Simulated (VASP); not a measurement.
# Tl (R-3m) in VASP: notebook

Tl is run at these levels: PBE; tasks: single point.

All numbers are computed with VASP 6.6.1; they aren't measurements. Logs are shortened: lines on timing, memory, paths and dates and some standing lists are left out, and cuts for length are marked.

## (1) The cell of the first run

It takes space group R-3m (No. 166, trigonal). The conventional cell has a = 3.489 Å, b = 3.489 Å, c = 24.217 Å, α = 90.00°, β = 90.00°, γ = 120.00°. Tl (site symmetry 3m) has 12 Tl at 3.31 to 3.49 Å within 4.4 Å. Within 4.5 Å of Tl (site symmetry -3m) lie 12 Tl at 3.39 to 3.49 Å.

## (2) Single point, PBE

The input, INCAR:

```
PREC = Accurate ; ENCUT = 520
EDIFF = 1E-6 ; ISMEAR = -1
SIGMA = 0.05 ; LREAL = F
LASPH = T ; NELM = 60
ALGO = Fast ; ISIF = 2
LWAVE = F ; LCHARG = T
GGA = PE ; LELF = T
LVHAR = T ; NBANDS = 26
```

The input, KPOINTS:

```
regular mesh
0
Gamma
  9 9 9
```

The input, POSCAR:

```
Tl
1.0
    1.7446936465      1.0072993465      8.0721978143
   -1.7446936465      1.0072993465      8.0721978143
    0.0000000000     -2.0145986929      8.0721978143
Tl
3
Direct
    0.7790593400      0.7790593400      0.7790593400
    0.2209406600      0.2209406600      0.2209406600
    0.0000000000      0.0000000000      0.0000000000
```

Potentials or basis: VASP PAW PBE potentials, release 64 (Tl_d).

The run is started by

```bash
cat potpaw_PBE.64/Tl_d/POTCAR > POTCAR
mpirun -np 1 vasp_std > vasp.out
```

OUTCAR:

```text
PREC = Accurate
   ENCUT = 520
   EDIFF = 1E-6
   ISMEAR = -1
   LREAL = F
   LASPH = T
   NELM = 60
   ISIF = 2
   GGA = PE

 ion  position               nearest neighbor table
   1  0.779  0.779  0.779-   2 3.31   2 3.31   2 3.31   3 3.39   3 3.39   3 3.39
   2  0.221  0.221  0.221-   1 3.31   1 3.31   1 3.31   3 3.39   3 3.39   3 3.39
   3  0.000  0.000  0.000-   1 3.39   2 3.39   1 3.39   1 3.39   2 3.39   2 3.39

  LATTYP: Found a trigonal (rhomboedric) cell.
 ALAT       =     8.3197947960
 COS(alpha) =     0.9120485254

  Lattice vectors:

 A1 = (   1.7446936465,   1.0072993465,   8.0721978143)
 A2 = (  -1.7446936465,   1.0072993465,   8.0721978143)
 A3 = (   0.0000000000,  -2.0145986929,   8.0721978143)

Analysis of symmetry for initial positions (statically):
=====================================================================
 Subroutine PRICEL returns:
 Original cell was already a primitive cell.

 Routine SETGRP: Setting up the symmetry group for a
 trigonal (rhombohedral) supercell.

 Subroutine GETGRP returns: Found 12 space group operations
 (whereof 12 operations were pure point group operations)
 out of a pool of 12 trial point group operations.

The static configuration has the point symmetry D_3d.

Analysis of symmetry for dynamics (positions and initial velocities):
=====================================================================
 Subroutine PRICEL returns:
 Original cell was already a primitive cell.

 Routine SETGRP: Setting up the symmetry group for a
 trigonal (rhombohedral) supercell.

 Subroutine GETGRP returns: Found 12 space group operations
 (whereof 12 operations were pure point group operations)
 out of a pool of 12 trial point group operations.

The dynamic configuration has the point symmetry D_3d.

 Subroutine INISYM returns: Found 12 space group operations
 (whereof 12 operations are pure point group operations),
 and found     1 'primitive' translations

----------------------------------------------------------------------------------------

                                     Primitive cell

  volume of cell :      85.1179

  direct lattice vectors                    reciprocal lattice vectors
     1.744693647  1.007299346  8.072197814     0.286583264  0.165458925  0.041294000
    -1.744693647  1.007299346  8.072197814    -0.286583264  0.165458925  0.041294000
     0.000000000 -2.014598693  8.072197814     0.000000000 -0.330917849  0.041294000

  length of vectors
     8.319794796  8.319794796  8.319794796     0.333484359  0.333484359  0.333484359

  position of ions in fractional coordinates (direct lattice)
     0.779059340  0.779059340  0.779059340
     0.220940660  0.220940660  0.220940660
     0.000000000  0.000000000  0.000000000

  ion indices of the primitive-cell ions
   primitive index   ion index
                 1           1
                 2           2
                 3           3

----------------------------------------------------------------------------------------

 KPOINTS: regular mesh

Automatic generation of k-mesh.
 Grid dimensions read from file:
 generate k-points for:    9    9    9

 Generating k-lattice:

  Cartesian coordinates                     Fractional coordinates (reciprocal lattice)
     0.031842585  0.018384325  0.004588222     0.111111111  0.000000000  0.000000000
    -0.031842585  0.018384325  0.004588222     0.000000000  0.111111111  0.000000000
     0.000000000 -0.036768650  0.004588222     0.000000000  0.000000000  0.111111111

  Length of vectors
     0.037053818  0.037053818  0.037053818

  Shift w.r.t. Gamma in fractional coordinates (k-lattice)
     0.000000000  0.000000000  0.000000000

 Subroutine IBZKPT returns following result:
 ===========================================

 Found     85 irreducible k-points:

 Following reciprocal coordinates:
            Coordinates               Weight
  0.000000  0.000000  0.000000      1.000000
  0.111111  0.000000  0.000000      6.000000
  0.222222  0.000000  0.000000      6.000000
  0.333333  0.000000  0.000000      6.000000
  0.444444  0.000000  0.000000      6.000000
  0.111111  0.111111  0.000000      6.000000
[... 16 lines left out ...]
 -0.333333  0.333333  0.000000      6.000000
  0.444444  0.444444  0.000000      6.000000
 [... further k-points ...]
   k-points           NKPTS =     85   k-points in BZ     NKDIM =     85   number of bands    NBANDS=     26
   number of dos      NEDOS =    301   number of ions     NIONS =      3
   total plane-waves  NPLWV = 262144
   dimension x,y,z NGX =    64 NGY =   64 NGZ =   64
   dimension x,y,z NGXF=   128 NGYF=  128 NGZF=  128
   ions per type =               3
   NGX,Y,Z   is equivalent  to a cutoff of  12.79, 12.79, 12.79 a.u.
   NGXF,Y,Z  is equivalent  to a cutoff of  25.58, 25.58, 25.58 a.u.
 SYSTEM =  unknown system
   PREC   = accura    normal or accurate (medium, high low for compatibility)
   ISTART =      0    job   : 0-new  1-cont  2-samecut
   ICHARG =      2    charge: 1-file 2-atom 10-const
   ISPIN  =      1    spin polarized calculation?
   LNONCOLLINEAR =      F non collinear calculations
   LSORBIT =      F    spin-orbit coupling
   LASPH  =      T    aspherical Exc in radial PAW
   ENCUT  =  520.0 eV  38.22 Ry    6.18 a.u.  15.47 15.47 15.47*2*pi/ulx,y,z
   NELM   =     60;   NELMIN=  2; NELMDL= -5     # of ELM steps
   EDIFF  = 0.1E-05   stopping-criterion for ELM
   LREAL  =      F    real-space projection
   EDIFFG = 0.1E-04   stopping-criterion for IOM
   NSW    =      0    number of steps for IOM
   IBRION =     -1    ionic relax: 0-MD 1-quasi-New 2-CG
   NFREE  =      0    steps in history (QN), initial steepest desc. (CG)
   ISIF   =      2    stress and relaxation
   ISYM   =      2    0-nonsym 1-usesym 2-fastsym
   POTIM  = 0.5000    time-step for ionic-motion
   TEBEG  =    0.0;   TEEND  =   0.0 temperature during run
   PSTRESS=    0.0 pullay stress
   NELECT =      39.0000    total number of electrons
   NUPDOWN=      -1.0000    fix difference up-down
   EMIN   =  10.00;   EMAX   =-10.00  energy-range for DOS
   EFERMI =   0.00;   METHOD = LEGACY
   ISMEAR =    -1;   SIGMA  =   0.05  broadening in eV -4-tet -1-fermi 0-gaus
   EFERMI_NEDOS =   21; number of points for ismear=-14 and -15
   IALGO  =     68    algorithm
   IMIX   =      4    mixing-type and parameters
     AMIX     =   0.40;   BMIX     =  1.00
     AMIX_MAG =   1.60;   BMIX_MAG =  1.00
  volume/ion in A,a.u.               =      28.37       191.47
  Fermi-wavevector in a.u.,A,eV,Ry     =   1.262087  2.384999 21.672240  1.592865
  Thomas-Fermi vector in A             =   2.395513
   LORBIT       =      0    0 simple, 1 ext, 2 COOP (PROOUT), +10 PAW based schemes
   GGA     = PE    functional components
   LHFCALC =     F    Hartree Fock is set to
   AEXX    =    0.0000 exact exchange contribution
   IVDW    =     0    specifies the selected vdW correction
   LEPSILON=     F    determine dielectric tensor
   LRPA    =     F    only Hartree local field effects (RPA)
 non-spin polarized calculation
 RMM-DIIS sequential band-by-band and
  energy-cutoff  :      520.00
  volume of cell :       85.12
 maximum number of plane-waves:      2343
 NGX is ok and might be reduce to    64

 number of electron      39.0000005 magnetization

 Free energy of the ion-electron system (eV)
  ---------------------------------------------------
  ext. energy  EPLUGINS =         0.00000000
  ---------------------------------------------------
  free energy    TOTEN  =        -6.55236733 eV

  energy without entropy =       -6.53668707  energy(sigma->0) =       -6.54452720

 E-fermi :   6.7029     XC(G=0): -10.2278

 val. band max:        6.6852265958   @ k =   0.1111   0.1111   0.1111
 cond. band min:       6.7029962389   @ k =   0.4444   0.2222   0.0000
 fundamental gap:      0.0177696431
 Fermi energy:         6.7029436777

 k-point     1 :       0.0000    0.0000    0.0000
  band No.  band energies     occupation
      1      -5.1058      2.00000
      2      -5.0620      2.00000
      3      -4.9816      2.00000
      4      -4.9816      2.00000
      5      -4.9298      2.00000
      6      -4.9298      2.00000
[... 18 lines left out ...]
     25      16.4682      0.00000
     26      16.4744      0.00000

 k-point     2 :       0.1111    0.0000    0.0000
  band No.  band energies     occupation
      1      -5.0910      2.00000
      2      -5.0448      2.00000
      3      -4.9835      2.00000
      4      -4.9598      2.00000
      5      -4.9525      2.00000
      6      -4.8952      2.00000
[... 18 lines left out ...]
     25      14.9534      0.00000
     26      16.1921      0.00000

 k-point     3 :       0.2222    0.0000    0.0000
  band No.  band energies     occupation
      1      -5.1329      2.00000
      2      -5.0894      2.00000
      3      -4.9931      2.00000
      4      -4.9429      2.00000
      5      -4.9347      2.00000
      6      -4.9224      2.00000
[... 18 lines left out ...]
     25      12.9944      0.00000
     26      15.1620      0.00000

 k-point     4 :       0.3333    0.0000    0.0000
  band No.  band energies     occupation
      1      -5.2039      2.00000
      2      -5.1473      2.00000
      3      -5.0976      2.00000
      4      -5.0155      2.00000
      5      -4.9844      2.00000
      6      -4.9651      2.00000
[... 18 lines left out ...]
     25      11.9035      0.00000
     26      13.9201      0.00000
[... 496 lines left out ...]
      1      -5.1806      2.00000
      2      -5.1342      2.00000
      3      -5.0622      2.00000
      4      -5.0221      2.00000
      5      -4.9260      2.00000
      6      -4.8885      2.00000
[... 18 lines left out ...]
     25       9.9403      0.00000
     26      11.9553      0.00000

 k-point    23 :      -0.3333    0.3333    0.0000
  band No.  band energies     occupation
      1      -5.1895      2.00000
      2      -5.0826      2.00000
      3      -5.0817      2.00000
      4      -4.9675      2.00000
      5      -4.9204      2.00000
      6      -4.8099      2.00000
[... 18 lines left out ...]
     25      10.8102      0.00000
     26      11.9586      0.00000

 k-point    24 :       0.4444    0.4444    0.0000
  band No.  band energies     occupation
      1      -5.2861      2.00000
      2      -5.2317      2.00000
      3      -5.0723      2.00000
      4      -5.0617      2.00000
      5      -4.9721      2.00000
      6      -4.9329      2.00000
[... 18 lines left out ...]
     25      13.1153      0.00000
     26      13.5154      0.00000

 [... further k-points ...]

------------------------ aborting loop because EDIFF is reached ----------------------------------------

  FORCE on cell =-STRESS in cart. coord.  units (eV):
  Direction    XX          YY          ZZ          XY          YZ          ZX
  --------------------------------------------------------------------------------------
  -------------------------------------------------------------------------------------
  Total        1.7346142      1.7346142      2.1701361      0.0000000      0.0000000      0.0000000
  in kB       32.6507146     32.6507146     40.8485624      0.0000000      0.0000000      0.0000000
  external PRESSURE =      35.3833305 kB  Pullay stress =       0.0000000 kB

 VOLUME and BASIS-vectors are now :
 -----------------------------------------------------------------------------
  energy-cutoff  :      520.00
  volume of cell :       85.12
      direct lattice vectors                 reciprocal lattice vectors
     1.744693647  1.007299346  8.072197814     0.286583264  0.165458925  0.041294000
    -1.744693647  1.007299346  8.072197814    -0.286583264  0.165458925  0.041294000
     0.000000000 -2.014598693  8.072197814     0.000000000 -0.330917849  0.041294000

 POSITION                                       TOTAL-FORCE (eV/Angst)
 -----------------------------------------------------------------------------------
      0.00000      0.00000     18.86616         0.000000     -0.000000     -0.054698
      0.00000      0.00000      5.35043         0.000000      0.000000      0.054698
      0.00000      0.00000      0.00000         0.000000      0.000000     -0.000000
 -----------------------------------------------------------------------------------
    total drift:                                0.000000     -0.000000      0.000000

  FREE ENERGIE OF THE ION-ELECTRON SYSTEM (eV)
  ---------------------------------------------------
  free  energy   TOTEN  =        -6.5523673274 eV

  energy  without entropy=       -6.5366870702  energy(sigma->0) =       -6.54452720
```

It took 25 min on 1 thread of Oxide Virtual Turin-like, shared host; peak memory 0.6 GiB.

Results:

* Free energy: -6.5524 eV
* Pressure: 3.5 GPa
* Largest force: 0.055 eV/Å
* Band gap on the k mesh: zero (an odd number of electrons rules out a gap without spin polarisation)

Forces in eV/Å, atoms in the order of the input:
```
Tl   0.000  0.000 -0.055
Tl   0.000  0.000  0.055
Tl   0.000  0.000  0.000
```

Stress tensor (GPa, compression positive):
```
3.27 0.00 0.00
0.00 3.27 0.00
0.00 0.00 4.08
```

Caveat: the cell stands under pressure; spin-orbit coupling is left out, which moves the levels of the heavy elements.

## (3) Single point, PBE

This run uses another cell than the first one, of 28.98 Å³/atom.

The input, INCAR:

```
ALGO     = Fast           # electronic algorithm
EDIFF    = 1E-7           # SCF threshold, eV
ENCUT    = 520            # plane-wave cutoff, eV
GGA      = PE             # functional
ISIF     = 2              # what is computed and relaxed
ISMEAR   = -1             # smearing method
LASPH    = True           # aspherical terms in the spheres
LCHARG   = False          # write CHGCAR
LREAL    = False          # projectors in reciprocal space
LWAVE    = False          # write WAVECAR
NBANDS   = 26             # bands
NELM     = 80             # most SCF steps
PREC     = Accurate       # precision mode
SIGMA    = 0.05           # smearing width, eV
```

The input, KPOINTS:

```
k-points
0
Gamma
  9 9 9
```

The input, POSCAR:

```
Tl
1.0
    1.7569806263      1.0143932376      8.1290461508
   -1.7569806263      1.0143932376      8.1290461508
    0.0000000000     -2.0287864751      8.1290461508
Tl
3
Direct
    0.7790593400      0.7790593400      0.7790593400
    0.2209406600      0.2209406600      0.2209406600
    0.0000000000      0.0000000000      0.0000000000
```

Potentials or basis: VASP PAW PBE potentials, release 64 (Tl_d).

The run is started by

```bash
cat potpaw_PBE.64/Tl_d/POTCAR > POTCAR
mpirun -np 1 vasp_std > vasp.out
```

Run time: 19 min. Hardware: 1 thread of Oxide Virtual Turin-like, shared host; peak memory 0.6 GiB.

It converged, with:

```yaml
Free_energy: -6.5883 eV
Pressure: 2.7 GPa
Largest_force: 0.044 eV/Å
Band_gap_on_the_k_mesh: zero (an odd number of electrons rules out a gap without spin polarisation)
```

Forces on the atoms (eV/Å):
```
Tl   0.000  0.000 -0.044
Tl   0.000  0.000  0.044
Tl   0.000  0.000  0.000
```

Stress tensor (GPa, compression positive):
```
2.42 0.00 0.00
0.00 2.42 0.00
0.00 0.00 3.11
```

Levels at points of the mesh, in eV from the Fermi level:
| k point | band 17 | band 18 | band 19 | band 20 | band 21 | band 22 |
| --- | --- | --- | --- | --- | --- | --- |
| (0.00, 0.00, 0.00) | -7.42 | -7.27 | 1.03 | 1.13 | 7.86 | 7.86 |

Caveat: spin-orbit coupling is left out, which moves the levels of the heavy elements.

[end of part 1 of 2]

The gap in the log of VASP goes by the Fermi energy; the results here count the filled bands.